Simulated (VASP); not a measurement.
# CdS (Hawleyite) (F-43m) in VASP: further runs

The runs below take CdS (Hawleyite) through elastic constants, vibrations by perturbation theory, dielectric tensor, with LDA, PBE, PBEsol.

Program: VASP 6.6.1. These are calculated values, not measurements. Logs are shortened: lines on timing, memory, paths and dates and some standing lists are left out, and cuts for length are marked.

### 1 The cell of the first run

The structure is cubic, space group F-43m (No. 216). The conventional cell has a = 5.833 Å, b = 5.833 Å, c = 5.833 Å, α = 90.00°, β = 90.00°, γ = 90.00°. Within 3.3 Å of Cd (site symmetry -43m) lie 4 S at 2.53 Å. Within 3.3 Å of S (site symmetry -43m) lie 4 Cd at 2.53 Å.

### 2 Elastic constants, LDA

The input, INCAR:

```
PREC     = Accurate       # precision mode
ENCUT    = 600            # plane-wave cutoff, eV
EDIFF    = 1E-8           # SCF threshold, eV
ISMEAR   = -1             # smearing method
SIGMA    = 0.05           # smearing width, eV
LREAL    = F              # projectors in reciprocal space
LASPH    = T              # aspherical terms in the spheres
NELM     = 80             # most SCF steps
ALGO     = Normal         # electronic algorithm
ISIF     = 3              # what is computed and relaxed
LWAVE    = F              # write WAVECAR
LCHARG   = T              # write CHGCAR
IBRION   = 6              # ionic algorithm
NFREE    = 2            
POTIM    = 0.015          # step
NSW      = 1              # ionic steps
```

The input, KPOINTS:

```
regular mesh
0
Gamma
  6 6 6
```

The input, POSCAR:

```
CdS
1.0
    0.0000000000      2.9165000000      2.9165000000
    2.9165000000      0.0000000000      2.9165000000
    2.9165000000      2.9165000000      0.0000000000
Cd S
1 1
Direct
    0.0000000000      0.0000000000      0.0000000000
    0.7500000000      0.7500000000      0.7500000000
```

Potentials or basis: VASP PAW LDA potentials, release 64 (Cd, S).

Started as:

```
cat potpaw_LDA.64/Cd/POTCAR potpaw_LDA.64/S/POTCAR > POTCAR
mpirun -np 1 vasp_std > vasp.out
```

OUTCAR:

```text
PREC = Accurate
   ENCUT = 600
   EDIFF = 1E-8
   ISMEAR = -1
   LREAL = F
   LASPH = T
   NELM = 80
   ISIF = 3
   IBRION = 6
   NFREE = 2
   POTIM = 0.015
   NSW = 1

 ion  position               nearest neighbor table
   1  0.000  0.000  0.000-   2 2.53   2 2.53   2 2.53   2 2.53
   2  0.750  0.750  0.750-   1 2.53   1 2.53   1 2.53   1 2.53

  LATTYP: Found a face centered cubic cell.
 ALAT       =     5.8330000000

  Lattice vectors:

 A1 = (   0.0000000000,   2.9165000000,   2.9165000000)
 A2 = (   2.9165000000,   0.0000000000,   2.9165000000)
 A3 = (   2.9165000000,   2.9165000000,   0.0000000000)

Analysis of symmetry for initial positions (statically):
=====================================================================
 Subroutine PRICEL returns:
 Original cell was already a primitive cell.

 Routine SETGRP: Setting up the symmetry group for a
 face centered cubic supercell.

 Subroutine GETGRP returns: Found 24 space group operations
 (whereof 24 operations were pure point group operations)
 out of a pool of 48 trial point group operations.

The static configuration has the point symmetry T_d .

Analysis of symmetry for dynamics (positions and initial velocities):
=====================================================================
 Subroutine PRICEL returns:
 Original cell was already a primitive cell.

 Routine SETGRP: Setting up the symmetry group for a
 face centered cubic supercell.

 Subroutine GETGRP returns: Found 24 space group operations
 (whereof 24 operations were pure point group operations)
 out of a pool of 48 trial point group operations.

The dynamic configuration has the point symmetry T_d .

 Subroutine INISYM returns: Found 24 space group operations
 (whereof 24 operations are pure point group operations),
 and found     1 'primitive' translations

----------------------------------------------------------------------------------------

                                     Primitive cell

  volume of cell :      49.6153

  direct lattice vectors                    reciprocal lattice vectors
     0.000000000  2.916500000  2.916500000    -0.171438368  0.171438368  0.171438368
     2.916500000  0.000000000  2.916500000     0.171438368 -0.171438368  0.171438368
     2.916500000  2.916500000  0.000000000     0.171438368  0.171438368 -0.171438368

  length of vectors
     4.124553855  4.124553855  4.124553855     0.296939964  0.296939964  0.296939964

  position of ions in fractional coordinates (direct lattice)
     0.000000000  0.000000000  0.000000000
     0.750000000  0.750000000  0.750000000

  ion indices of the primitive-cell ions
   primitive index   ion index
                 1           1
                 2           2

----------------------------------------------------------------------------------------

 KPOINTS: regular mesh

Automatic generation of k-mesh.
 Grid dimensions read from file:
 generate k-points for:    6    6    6

 Generating k-lattice:

  Cartesian coordinates                     Fractional coordinates (reciprocal lattice)
    -0.028573061  0.028573061  0.028573061     0.166666667  0.000000000  0.000000000
     0.028573061 -0.028573061  0.028573061     0.000000000  0.166666667  0.000000000
     0.028573061  0.028573061 -0.028573061     0.000000000  0.000000000  0.166666667

  Length of vectors
     0.049489994  0.049489994  0.049489994

  Shift w.r.t. Gamma in fractional coordinates (k-lattice)
     0.000000000  0.000000000  0.000000000

 Subroutine IBZKPT returns following result:
 ===========================================

 Found     16 irreducible k-points:

 Following reciprocal coordinates:
            Coordinates               Weight
  0.000000  0.000000  0.000000      1.000000
  0.166667  0.000000  0.000000      8.000000
  0.333333  0.000000  0.000000      8.000000
  0.500000  0.000000  0.000000      4.000000
[... 51 lines left out ...]
  volume/ion in A,a.u.               =      24.81       167.41
  Fermi-wavevector in a.u.,A,eV,Ry     =   1.167599  2.206442 18.548649  1.363287
  Thomas-Fermi vector in A             =   2.304097
   LORBIT       =      0    0 simple, 1 ext, 2 COOP (PROOUT), +10 PAW based schemes
   GGA     = CA    functional components
   LHFCALC =     F    Hartree Fock is set to
   AEXX    =    0.0000 exact exchange contribution
   IVDW    =     0    specifies the selected vdW correction
   LEPSILON=     F    determine dielectric tensor
   LRPA    =     F    only Hartree local field effects (RPA)
 finite differences with symmetry
 non-spin polarized calculation
  energy-cutoff  :      600.00
  volume of cell :       49.62
 maximum number of plane-waves:      1676
 NGX is ok and might be reduce to    36
   NGX = 17   NGY = 17   NGZ = 17

--------------------------------------- Ionic step        1  -------------------------------------------

 number of electron      17.9999999 magnetization

 Free energy of the ion-electron system (eV)
  ---------------------------------------------------
  ext. energy  EPLUGINS =         0.00000000
  ---------------------------------------------------
  free energy    TOTEN  =        -7.39485792 eV

  energy without entropy =       -7.39485563  energy(sigma->0) =       -7.39485677

------------------------ aborting loop because EDIFF is reached ----------------------------------------

  FORCE on cell =-STRESS in cart. coord.  units (eV):
  Direction    XX          YY          ZZ          XY          YZ          ZX
  --------------------------------------------------------------------------------------
  -------------------------------------------------------------------------------------
  Total       -0.6243053     -0.6243053     -0.6243053     -0.0000000      0.0000000     -0.0000000
  in kB      -20.1600519    -20.1600519    -20.1600519     -0.0000000      0.0000000     -0.0000000
  external PRESSURE =     -20.1600519 kB  Pullay stress =       0.0000000 kB
[... 89 lines left out ...]
  FREE ENERGIE OF THE ION-ELECTRON SYSTEM (eV)
  ---------------------------------------------------
  free  energy   TOTEN  =        -7.4016334120 eV

  energy  without entropy=       -7.4016316545  energy(sigma->0) =       -7.40163253

[... ionic steps 4 to 14 ...]

--------------------------------------- Ionic step       15  -------------------------------------------

 number of electron      18.0000001 magnetization

------------------------ aborting loop because EDIFF is reached ----------------------------------------
[... 67 lines left out ...]
--------------------------------------- Ionic step       17  -------------------------------------------

 number of electron      17.9999999 magnetization

 Free energy of the ion-electron system (eV)
  ---------------------------------------------------
  ext. energy  EPLUGINS =         0.00000000
  ---------------------------------------------------
  free energy    TOTEN  =        -7.39430556 eV

  energy without entropy =       -7.39430329  energy(sigma->0) =       -7.39430443

 E-fermi :   1.6043     XC(G=0):  -9.5854

 val. band max:        1.1344515212   @ k =   0.0000   0.0000   0.0000
 cond. band min:       2.0202196479   @ k =   0.0000   0.0000   0.0000
 fundamental gap:      0.8857681267
 Fermi energy:         1.6043294031

 k-point     1 :       0.0000    0.0000    0.0000
  band No.  band energies     occupation
      1     -11.2265      2.00000
      2      -6.6622      2.00000
      3      -6.6512      2.00000
      4      -6.6403      2.00000
      5      -6.1669      2.00000
      6      -6.1668      2.00000
      7       1.1238      1.99987
      8       1.1296      1.99985
      9       1.1345      1.99983
     10       2.0202      0.00049
     11       7.4838      0.00000
     12       7.4886      0.00000
     13       7.4944      0.00000
[... 354 lines left out ...]
  band No.  band energies     occupation
      1     -10.7489      2.00000
      2      -6.5072      2.00000
      3      -6.4618      2.00000
      4      -6.2046      2.00000
      5      -6.1219      2.00000
      6      -5.7660      2.00000
      7      -3.0999      2.00000
      8      -0.4458      2.00000
      9       0.0510      2.00000
     10       4.8361      0.00000
     11       6.9535      0.00000
     12       8.4696      0.00000
     13       8.6239      0.00000

 [... further k-points ...]
[... 5 lines left out ...]
  --------------------------------------------------------------------------------------
  -------------------------------------------------------------------------------------
  Total       -0.6240778     -0.6220131     -0.6220131      0.0000000     -0.0901834      0.0000000
  in kB      -20.1527068    -20.0860327    -20.0860327      0.0000000     -2.9122009      0.0000000
  external PRESSURE =     -20.1082574 kB  Pullay stress =       0.0000000 kB
[... 17 lines left out ...]
  FREE ENERGIE OF THE ION-ELECTRON SYSTEM (eV)
  ---------------------------------------------------
  free  energy   TOTEN  =        -7.3943055647 eV

  energy  without entropy=       -7.3943032881  energy(sigma->0) =       -7.39430443

 INTERNAL STRAIN TENSORS FROM STRAINED CELLS
 ============================================

 INTERNAL STRAIN TENSOR FOR ION    1 for displacements in x,y,z  (eV/Angst):
          X           Y           Z          XY          YZ          ZX
  --------------------------------------------------------------------------------
  x     0.00000    -0.00000     0.00000     0.00000    -6.00078     0.00000
  y    -0.00000     0.00000     0.00000    -0.00000     0.00000    -6.00093
  z    -0.00000    -0.00000    -0.00000    -6.00301     0.00000    -0.00000

 INTERNAL STRAIN TENSORS FROM DISPLACED ATOMS
 ============================================

 INTERNAL STRAIN TENSOR FOR ION    1 for displacements in x,y,z  (eV/Angst):
          X           Y           Z          XY          YZ          ZX
  --------------------------------------------------------------------------------
  x     0.00000    -0.00000    -0.00000     0.00000    -6.00959     0.00000
  y    -0.00000     0.00000    -0.00000     0.00000     0.00000    -6.00959
  z    -0.00000    -0.00000     0.00000    -6.00959     0.00000     0.00000

 INTERNAL STRAIN TENSOR FOR ION    2 for displacements in x,y,z  (eV/Angst):
          X           Y           Z          XY          YZ          ZX
  --------------------------------------------------------------------------------
  x     0.00000     0.00000     0.00000     0.00000     6.00728     0.00000
  y     0.00000     0.00000     0.00000     0.00000     0.00000     6.00728
  z     0.00000     0.00000     0.00000     6.00728     0.00000     0.00000

 Eigenvectors and eigenvalues of the dynamical matrix
 ----------------------------------------------------

   1 f  =    6.929595 THz    43.539928 2PiTHz  231.146402 cm-1    28.658488 meV
             X         Y         Z           dx          dy          dz
      0.000000  0.000000  0.000000     0.000000    0.470774    0.000000
      4.374750  4.374750  4.374750     0.000000   -0.882254    0.000000
[... 21 lines left out ...]
   6 f/i=    0.002647 THz     0.016632 2PiTHz    0.088296 cm-1     0.010947 meV
             X         Y         Z           dx          dy          dz
      0.000000  0.000000  0.000000     0.000000    0.000000    0.882254
      4.374750  4.374750  4.374750     0.000000    0.000000    0.470774

--------------------------------------------------------------------------------------------------------

 ELASTIC MODULI CONTR FROM IONIC RELAXATION (kBar)
 Direction    XX          YY          ZZ          XY          YZ          ZX
 --------------------------------------------------------------------------------
 XX          -0.0000      0.0000      0.0000     -0.0000      0.0000     -0.0000
 YY           0.0000     -0.0000     -0.0000     -0.0000     -0.0000      0.0000
 ZZ           0.0000     -0.0000     -0.0000      0.0000     -0.0000     -0.0000
 XY          -0.0000     -0.0000      0.0000   -237.9415     -0.0000      0.0000
 YZ           0.0000     -0.0000     -0.0000     -0.0000   -237.9415     -0.0000
 ZX          -0.0000      0.0000     -0.0000      0.0000     -0.0000   -237.9415
 --------------------------------------------------------------------------------

 TOTAL ELASTIC MODULI (kBar)
 Direction    XX          YY          ZZ          XY          YZ          ZX
 --------------------------------------------------------------------------------
 XX         756.2583    529.5137    529.5137      0.0000      0.0000     -0.0000
 YY         529.5137    756.2583    529.5137     -0.0000      0.0000     -0.0000
 ZZ         529.5137    529.5137    756.2583      0.0000     -0.0000     -0.0000
 XY           0.0000     -0.0000      0.0000    288.1713     -0.0000      0.0000
 YZ           0.0000      0.0000     -0.0000     -0.0000    288.1713     -0.0000
 ZX          -0.0000     -0.0000     -0.0000      0.0000     -0.0000    288.1713
 --------------------------------------------------------------------------------
```

It took 6.3 min on 1 thread of Intel Xeon Platinum 8259CL at 2.50GHz (Skylake/Cascade Lake), shared host; peak memory 0.25 GiB.

What came out:

```yaml
Elastic_constants_C11_C12_C44: 74, 51, 29 GPa
Voigt_bulk_modulus: 58 GPa
Highest_phonon_frequency_at_Γ_LO-TO_splitting_left_out: 231 cm⁻¹
```

Phonon frequencies in cm⁻¹ (negative: imaginary):
```csv
q point,frequencies
"(0.000, 0.000, 0.000)",0 0 0 231 231 231
```

Elastic tensor in Voigt notation (GPa, in the Cartesian axes of the cell as first typed):
```
74 51 51  0  0  0
51 74 51  0  0  0
51 51 74  0  0  0
 0  0  0 29  0  0
 0  0  0  0 29  0
 0  0  0  0  0 29
```

Clamped-ion elastic tensor (GPa):
```
74 51 51  0  0  0
51 74 51  0  0  0
51 51 74  0  0  0
 0  0  0 53  0  0
 0  0  0  0 53  0
 0  0  0  0  0 53
```

Pressure term: the cell is under a tension of 2.0 GPa (a pressure of −2.0 GPa), the mean of the first three numbers on OUTCAR's first "in kB" line. VASP's IBRION = 6 tables leave the pressure out of the nine constants of the upper-left block (C11, C12, …, C33). This is a convention, and it matters only for a stressed cell: the moduli and the test of stability need the slopes of stress against strain, which include it. So 2.0 GPa was taken from those nine, and the others, such as C44, are unchanged. That makes C11 74 GPa in place of 76, and the Voigt bulk modulus 58 GPa in place of 61. The table in the OUTCAR excerpt is as VASP printed it.

Caveat: the cell is under stress, which shifts elastic constants.

(Part 1 of 3 ends here.)
